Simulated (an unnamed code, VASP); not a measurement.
One calculation of Sn5Ge, two programs

Contents of INCAR:

```
SYSTEM = Sn5Ge
  PREC = Accurate
  ENCUT = 500
  EDIFF = 1E-7
  ISMEAR = 0
  SIGMA = 0.1
  LREAL = .FALSE.
  LASPH = .TRUE.
  NELM = 120
  ALGO = Normal
  ISIF = 3
  LWAVE = .FALSE.
  LCHARG = .FALSE.
  GGA = PE
  IBRION = 2
  NSW = 100
  EDIFFG = -0.01
  GGA_COMPAT = .FALSE.
  NELMIN = 4
```

The input KPOINTS:

```
Automatic mesh
0
G
  10 10 4
  0 0 0
```

POSCAR

```
Sn5Ge
1.0
    3.5706875678      0.0000000000      0.0000000000
    0.0000000000      3.5706875678      0.0000000000
    0.0000000000      0.0000000000     12.4037517062
Sn Ge
5 1
Direct
    0.0000000000      0.0000000000      0.0000000000
    0.5000000000      0.5000000000      0.1712579264
    0.0000000000      0.0000000000      0.3515248141
    0.0000000000      0.0000000000      0.6484751859
    0.5000000000      0.5000000000      0.8287420736
    0.5000000000      0.5000000000      0.5000000000
```

Input for the unnamed code:

```yaml
crystal:
  lattice:
    - [3.5706875678, 0.0, 0.0]
    - [0.0, 3.5706875678, 0.0]
    - [0.0, 0.0, 12.4037517062]
  atoms:
    - { symbol: Sn, position: [0.0, 0.0, 0.0] }
    - { symbol: Sn, position: [0.5, 0.5, 0.1712579264] }
    - { symbol: Sn, position: [0.0, 0.0, 0.3515248141] }
    - { symbol: Sn, position: [0.0, 0.0, 0.6484751859] }
    - { symbol: Sn, position: [0.5, 0.5, 0.8287420736] }
    - { symbol: Ge, position: [0.5, 0.5, 0.5] }
basis:
  ecutwfc: 420
kpoints:
  mp_grid: { grid: [10, 10, 4] }
hamiltonian:
  xc: pbe
scf:
  occupations: { method: gaussian, width: 0.1 }
output:
  forces: true
  stress: true
  eigenvalues: true
relax:
  adjacent_minimum: "off"
  f_tol: 0.01
  max_steps: 80
  cell: { stress_tol: 0.05 }
```

Alike in both runs: task relaxation of cell and atoms; functional PBE; k mesh 10 × 10 × 4; occupations gaussian, width 0.1 eV; no spin polarisation.

|  | VASP | unnamed code |
| --- | --- | --- |
| version | VASP 6.6.1 | unnamed code |
| potentials or method | VASP PAW PBE potentials, release 64 (Sn_d, Ge_d) | scalar-relativistic, plane waves, PAW |
| plane-wave cutoff (eV) | 500 | 420 |
| valence electrons in the cell | 84 | 84 |

```csv
,VASP,unnamed code,unnamed code less VASP
"gap on the k mesh at the Fermi level, each at its own relaxed structure (eV)",none,none,-
relaxed volume (Å³/atom),26.38,26.43,+0.052
relaxed length of the cell vector where the two differ most in proportion (Å),13.176,13.189,+0.0121
```

A gap of «none» marks a metal or a gap that the smearing closes.

How long it took:

- unnamed code: 11 min of wall time on 1 thread of an Intel Xeon at 2.5 GHz (Skylake/Cascade Lake), started by `dft run input.yaml --threads 1 --pin off --max-ram 2560MiB --backend cpu --events-out ev --progress --plain --runs-dir out`.

Each time is that of a single run on a shared host, so it is rough. The unnamed code's time covers its whole relaxation, of 9 steps. The unnamed code was a development build.
